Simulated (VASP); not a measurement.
# Be (P6_3/mmc) in VASP: a series of runs

Runs on Be. Level: PBE. Tasks: single point.

Program: VASP 6.6.1. These are calculated values, not measurements. Logs are shortened: lines on timing, memory, paths and dates and some standing lists are left out, and cuts for length are marked.

**1. The cell of the first run**

Symmetry: P6_3/mmc, No. 194, hexagonal system. Conventional cell: a = 2.288 Å, b = 2.288 Å, c = 3.601 Å, α = 90.00°, β = 90.00°, γ = 120.00°. Within 3.0 Å of Be (site symmetry -6m2) lie 12 Be at 2.23 to 2.29 Å.

**2. Single point, PBE (8.16 Å³/atom)**

Contents of INCAR:

```
SYSTEM = Be
  ALGO = Normal
  EDIFF = 1E-6
  ENCUT = 600
  GGA = PE
  GGA_COMPAT = .FALSE.
  ISIF = 2
  ISMEAR = 0
  LASPH = .TRUE.
  LCHARG = .FALSE.
  LREAL = .FALSE.
  LWAVE = .FALSE.
  NBANDS = 9
  NELM = 120
  PREC = Accurate
  SIGMA = 0.1
```

Contents of KPOINTS:

```
k-points
0
G
  21 21 12
  0 0 0
```

Contents of POSCAR:

```
Be
1.0
    2.2875895819      0.0000000000      0.0000000000
   -1.1437947910      1.9811106914      0.0000000000
    0.0000000000      0.0000000000      3.6012072002
Be
2
Direct
    0.3333333333      0.6666666667      0.2500000000
    0.6666666667      0.3333333333      0.7500000000
```

Potentials or basis: VASP PAW PBE potentials, release 64 (Be).

Launch:

```console
cat potpaw_PBE.64/Be/POTCAR > POTCAR
mpirun -np 1 vasp_std > vasp.out
```

OUTCAR:

```text
SYSTEM = Be
   EDIFF = 1E-6
   ENCUT = 600
   GGA = PE
   ISIF = 2
   ISMEAR = 0
   LASPH = .TRUE.
   LREAL = .FALSE.
   NELM = 120
   PREC = Accurate

 ion  position               nearest neighbor table
   1  0.333  0.667  0.250-   2 2.23   2 2.23   2 2.23   2 2.23   2 2.23   2 2.23
   2  0.667  0.333  0.750-   1 2.23   1 2.23   1 2.23   1 2.23   1 2.23   1 2.23

  LATTYP: Found a hexagonal cell.
 ALAT       =     2.2875895819
 C/A-ratio  =     1.5742365802

  Lattice vectors:

 A1 = (   2.2875895819,   0.0000000000,   0.0000000000)
 A2 = (  -1.1437947910,   1.9811106914,   0.0000000000)
 A3 = (   0.0000000000,   0.0000000000,   3.6012072002)

Analysis of symmetry for initial positions (statically):
=====================================================================
 Subroutine PRICEL returns:
 Original cell was already a primitive cell.

 Routine SETGRP: Setting up the symmetry group for a
 hexagonal supercell.

 Subroutine GETGRP returns: Found 24 space group operations
 (whereof 12 operations were pure point group operations)
 out of a pool of 24 trial point group operations.

The static configuration has the point symmetry D_3d.
 The point group associated with its full space group is D_6h.

Analysis of symmetry for dynamics (positions and initial velocities):
=====================================================================
 Subroutine PRICEL returns:
 Original cell was already a primitive cell.

 Routine SETGRP: Setting up the symmetry group for a
 hexagonal supercell.

 Subroutine GETGRP returns: Found 24 space group operations
 (whereof 12 operations were pure point group operations)
 out of a pool of 24 trial point group operations.

The dynamic configuration has the point symmetry D_3d.
 The point group associated with its full space group is D_6h.

 Subroutine INISYM returns: Found 24 space group operations
 (whereof 12 operations are pure point group operations),
 and found     1 'primitive' translations

----------------------------------------------------------------------------------------

                                     Primitive cell

  volume of cell :      16.3206

  direct lattice vectors                    reciprocal lattice vectors
     2.287589582  0.000000000  0.000000000     0.437141351  0.252383677  0.000000000
    -1.143794791  1.981110691  0.000000000     0.000000000  0.504767353  0.000000000
     0.000000000  0.000000000  3.601207200     0.000000000  0.000000000  0.277684661

  length of vectors
     2.287589582  2.287589582  3.601207200     0.504767353  0.504767353  0.277684661

  position of ions in fractional coordinates (direct lattice)
     0.333333333  0.666666667  0.250000000
     0.666666667  0.333333333  0.750000000

  ion indices of the primitive-cell ions
   primitive index   ion index
                 1           1
                 2           2

----------------------------------------------------------------------------------------

 KPOINTS: k-points

Automatic generation of k-mesh.
 Grid dimensions read from file:
 generate k-points for:   21   21   12

 Generating k-lattice:

  Cartesian coordinates                     Fractional coordinates (reciprocal lattice)
     0.020816255  0.012018270  0.000000000     0.047619048  0.000000000  0.000000000
     0.000000000  0.024036541  0.000000000     0.000000000  0.047619048  0.000000000
     0.000000000  0.000000000  0.023140388     0.000000000  0.000000000  0.083333333

  Length of vectors
     0.024036541  0.024036541  0.023140388

  Shift w.r.t. Gamma in fractional coordinates (k-lattice)
     0.000000000  0.000000000  0.000000000

 Subroutine IBZKPT returns following result:
 ===========================================

 Found    336 irreducible k-points:

 Following reciprocal coordinates:
            Coordinates               Weight
  0.000000  0.000000  0.000000      1.000000
  0.047619 -0.000000  0.000000      6.000000
  0.095238 -0.000000  0.000000      6.000000
  0.142857 -0.000000  0.000000      6.000000
  0.190476 -0.000000  0.000000      6.000000
  0.238095  0.000000  0.000000      6.000000
[... 16 lines left out ...]
  0.142857  0.095238  0.000000     12.000000
  0.190476  0.095238  0.000000     12.000000
 [... further k-points ...]
   k-points           NKPTS =    336   k-points in BZ     NKDIM =    336   number of bands    NBANDS=      9
   number of dos      NEDOS =    301   number of ions     NIONS =      2
   total plane-waves  NPLWV =   9720
   dimension x,y,z NGX =    18 NGY =   18 NGZ =   30
   dimension x,y,z NGXF=    36 NGYF=   36 NGZF=   60
   ions per type =               2
   NGX,Y,Z   is equivalent  to a cutoff of  13.08, 13.08, 13.85 a.u.
   NGXF,Y,Z  is equivalent  to a cutoff of  26.16, 26.16, 27.70 a.u.
 SYSTEM =  Be
   PREC   = accura    normal or accurate (medium, high low for compatibility)
   ISTART =      0    job   : 0-new  1-cont  2-samecut
   ICHARG =      2    charge: 1-file 2-atom 10-const
   ISPIN  =      1    spin polarized calculation?
   LNONCOLLINEAR =      F non collinear calculations
   LSORBIT =      F    spin-orbit coupling
   LASPH  =      T    aspherical Exc in radial PAW
   ENCUT  =  600.0 eV  44.10 Ry    6.64 a.u.   4.57  4.57  7.19*2*pi/ulx,y,z
   NELM   =    120;   NELMIN=  2; NELMDL= -5     # of ELM steps
   EDIFF  = 0.1E-05   stopping-criterion for ELM
   LREAL  =      F    real-space projection
   EDIFFG = 0.1E-04   stopping-criterion for IOM
   NSW    =      0    number of steps for IOM
   IBRION =     -1    ionic relax: 0-MD 1-quasi-New 2-CG
   NFREE  =      0    steps in history (QN), initial steepest desc. (CG)
   ISIF   =      2    stress and relaxation
   ISYM   =      2    0-nonsym 1-usesym 2-fastsym
   POTIM  = 0.5000    time-step for ionic-motion
   TEBEG  =    0.0;   TEEND  =   0.0 temperature during run
   PSTRESS=    0.0 pullay stress
   NELECT =       4.0000    total number of electrons
   NUPDOWN=      -1.0000    fix difference up-down
   EMIN   =  10.00;   EMAX   =-10.00  energy-range for DOS
   EFERMI =   0.00;   METHOD = LEGACY
   ISMEAR =     0;   SIGMA  =   0.10  broadening in eV -4-tet -1-fermi 0-gaus
   EFERMI_NEDOS =   21; number of points for ismear=-14 and -15
   IALGO  =     38    algorithm
   IMIX   =      4    mixing-type and parameters
     AMIX     =   0.40;   BMIX     =  1.00
     AMIX_MAG =   1.60;   BMIX_MAG =  1.00
  volume/ion in A,a.u.               =       8.16        55.07
  Fermi-wavevector in a.u.,A,eV,Ry     =   1.024511  1.936045 14.280977  1.049622
  Thomas-Fermi vector in A             =   2.158302
   LORBIT       =      0    0 simple, 1 ext, 2 COOP (PROOUT), +10 PAW based schemes
   GGA     = PE    functional components
   LHFCALC =     F    Hartree Fock is set to
   AEXX    =    0.0000 exact exchange contribution
   IVDW    =     0    specifies the selected vdW correction
   LEPSILON=     F    determine dielectric tensor
   LRPA    =     F    only Hartree local field effects (RPA)
 non-spin polarized calculation
 Gauss-broadening in eV      SIGMA  =   0.10
  energy-cutoff  :      600.00
  volume of cell :       16.32
 maximum number of plane-waves:       559
   NGX =  9   NGY =  9   NGZ = 15

 number of electron       4.0000000 magnetization

 Free energy of the ion-electron system (eV)
  ---------------------------------------------------
  ext. energy  EPLUGINS =         0.00000000
  ---------------------------------------------------
  free energy    TOTEN  =        -7.52507212 eV

  energy without entropy =       -7.52347142  energy(sigma->0) =       -7.52427177

 E-fermi :   6.8088     XC(G=0): -10.5021

 val. band max:        6.7729414937   @ k =   0.2857   0.2381   0.0833
 cond. band min:       6.8108718819   @ k =   0.3333   0.2857   0.0833
 fundamental gap:      0.0379303882
 Fermi energy:         6.8087885349

 k-point     1 :       0.0000    0.0000    0.0000
  band No.  band energies     occupation
      1      -4.4090      2.00000
      2       2.4419      2.00000
      3       7.7796      0.00000
      4      22.3658      0.00000
      5      22.3658      0.00000
      6      25.1511      0.00000
      7      25.1511      0.00000
      8      27.1662      0.00000
      9      33.3542      0.00000

 k-point     2 :       0.0476   -0.0000    0.0000
  band No.  band energies     occupation
      1      -4.3445      2.00000
      2       2.5255      2.00000
      3       7.8007      0.00000
      4      21.8268      0.00000
      5      21.9543      0.00000
      6      25.1547      0.00000
      7      25.3748      0.00000
      8      27.0494      0.00000
      9      32.1739      0.00000

 k-point     3 :       0.0952   -0.0000    0.0000
  band No.  band energies     occupation
      1      -4.1511      2.00000
      2       2.7761      2.00000
      3       7.8612      0.00000
      4      20.4529      0.00000
      5      21.0701      0.00000
      6      25.1164      0.00000
      7      25.6684      0.00000
      8      26.6556      0.00000
      9      30.4205      0.00000

 k-point     4 :       0.1429   -0.0000    0.0000
  band No.  band energies     occupation
      1      -3.8286      2.00000
      2       3.1931      2.00000
      3       7.9496      0.00000
      4      18.6640      0.00000
      5      20.0776      0.00000
      6      24.9496      0.00000
      7      25.6762      0.00000
      8      25.8649      0.00000
      9      28.5702      0.00000

 k-point     5 :       0.1905   -0.0000    0.0000
  band No.  band energies     occupation
      1      -3.3768      2.00000
      2       3.7753      2.00000
      3       8.0369      0.00000
      4      16.7777      0.00000
      5      19.1193      0.00000
      6      24.4336      0.00000
      7      24.5639      0.00000
      8      25.3959      0.00000
      9      27.0306      0.00000

 k-point     6 :       0.2381    0.0000    0.0000
  band No.  band energies     occupation
      1      -2.7963      2.00000
      2       4.5208      2.00000
      3       8.0531      0.00000
      4      15.0256      0.00000
      5      18.2539      0.00000
      6      22.8043      0.00000
      7      23.2413      0.00000
      8      24.9602      0.00000
      9      26.2444      0.00000
[... 169 lines left out ...]
 k-point    21 :       0.4762    0.0476    0.0000
  band No.  band energies     occupation
      1       1.9355      2.00000
      2       3.7097      2.00000
      3      10.3896      0.00000
      4      13.1984      0.00000
      5      13.3212      0.00000
      6      14.7364      0.00000
      7      17.5958      0.00000
      8      23.1707      0.00000
      9      26.2292      0.00000

 k-point    22 :       0.0952    0.0952    0.0000
  band No.  band energies     occupation
      1      -3.6348      2.00000
      2       3.4429      2.00000
      3       8.0031      0.00000
      4      18.2720      0.00000
      5      18.8465      0.00000
      6      24.9740      0.00000
      7      25.3040      0.00000
      8      25.4345      0.00000
      9      29.3666      0.00000

 k-point    23 :       0.1429    0.0952    0.0000
  band No.  band energies     occupation
      1      -3.1825      2.00000
      2       4.0244      2.00000
      3       8.0951      0.00000
      4      16.5271      0.00000
      5      17.8423      0.00000
      6      24.2552      0.00000
      7      24.4139      0.00000
      8      24.7847      0.00000
      9      28.7092      0.00000

 k-point    24 :       0.1905    0.0952    0.0000
  band No.  band energies     occupation
      1      -2.6010      2.00000
      2       4.7689      2.00000
      3       8.1362      0.00000
      4      14.7654      0.00000
      5      16.9753      0.00000
      6      22.6757      0.00000
      7      23.3335      0.00000
      8      24.3144      0.00000
      9      28.0831      0.00000

 [... further k-points ...]

------------------------ aborting loop because EDIFF is reached ----------------------------------------

  FORCE on cell =-STRESS in cart. coord.  units (eV):
  Direction    XX          YY          ZZ          XY          YZ          ZX
  --------------------------------------------------------------------------------------
  -------------------------------------------------------------------------------------
  Total       -0.3585649     -0.3585649     -0.3625285      0.0000000     -0.0000000      0.0000000
  in kB      -35.2000632    -35.2000632    -35.5891602      0.0000000     -0.0000000      0.0000000
  external PRESSURE =     -35.3297622 kB  Pullay stress =       0.0000000 kB

 VOLUME and BASIS-vectors are now :
 -----------------------------------------------------------------------------
  energy-cutoff  :      600.00
  volume of cell :       16.32
      direct lattice vectors                 reciprocal lattice vectors
     2.287589582  0.000000000  0.000000000     0.437141351  0.252383677  0.000000000
    -1.143794791  1.981110691  0.000000000     0.000000000  0.504767353  0.000000000
     0.000000000  0.000000000  3.601207200     0.000000000  0.000000000  0.277684661

 POSITION                                       TOTAL-FORCE (eV/Angst)
 -----------------------------------------------------------------------------------
     -0.00000      1.32074      0.90030         0.000000      0.000000      0.000000
      1.14379      0.66037      2.70091        -0.000000     -0.000000      0.000000
 -----------------------------------------------------------------------------------
    total drift:                                0.000000     -0.000000      0.000000

  FREE ENERGIE OF THE ION-ELECTRON SYSTEM (eV)
  ---------------------------------------------------
  free  energy   TOTEN  =        -7.5250721160 eV

  energy  without entropy=       -7.5234714237  energy(sigma->0) =       -7.52427177
```

It took 30 s on 1 thread of Intel Xeon 8481C, shared host; peak memory 0.16 GiB.

What came out:

- Free energy: -7.5251 eV
- Pressure: -3.5 GPa
- Band gap on the k mesh: zero (bands 2 and 3 overlap by 2.05 eV)

Caveat: the cell stands under tension.

**3. Single point, PBE (7.68 Å³/atom)**

This run uses another cell than the first one, of 7.68 Å³/atom.

Contents of INCAR:

```
  ALGO = Normal
  EDIFF = 1E-6
  ENCUT = 600
  GGA = PE
  GGA_COMPAT = False
  ISIF = 2
  ISMEAR = 0
  LASPH = True
  LCHARG = False
  LREAL = False
  LWAVE = False
  NBANDS = 9
  NELM = 120
  PREC = Accurate
  SIGMA = 0.1
```

Contents of KPOINTS:

```
k-points
0
Gamma
  21 21 12
```

Contents of POSCAR:

```
Be
1.0
    2.2403260801      0.0000000000      0.0000000000
   -1.1201630401      1.9401792981      0.0000000000
    0.0000000000      0.0000000000      3.5360334945
Be
2
Direct
    0.3333333333      0.6666666667      0.2500000000
    0.6666666667      0.3333333333      0.7500000000
```

Potentials or basis: VASP PAW PBE potentials, release 64 (Be).

Launch:

```console
cat potpaw_PBE.64/Be/POTCAR > POTCAR
mpirun -np 1 vasp_std > vasp.out
```

It took 27 s on 1 thread of Intel Xeon 8481C, shared host; peak memory 0.16 GiB.

The run converged. Its results:

| Item | Value |
| --- | --- |
| Free energy | -7.5252 eV |
| Pressure | 3.8 GPa |
| Band gap on the k mesh | zero (bands 2 and 3 overlap by 2.11 eV) |

Levels at points of the mesh, in eV from the Fermi level:
```
           k point  band 1  band 2  band 3  band 4  band 5  band 6  band 7
(0.00, 0.00, 0.00)  -11.55   -4.61    1.12   16.36   16.36   19.25   19.25
(0.00, 0.00, 0.50)   -9.37   -9.37   10.83   10.83   18.04   18.04   18.04
```

Caveat: the cell stands under pressure.

The gap in the log of VASP goes by the Fermi energy; the results here count the filled bands.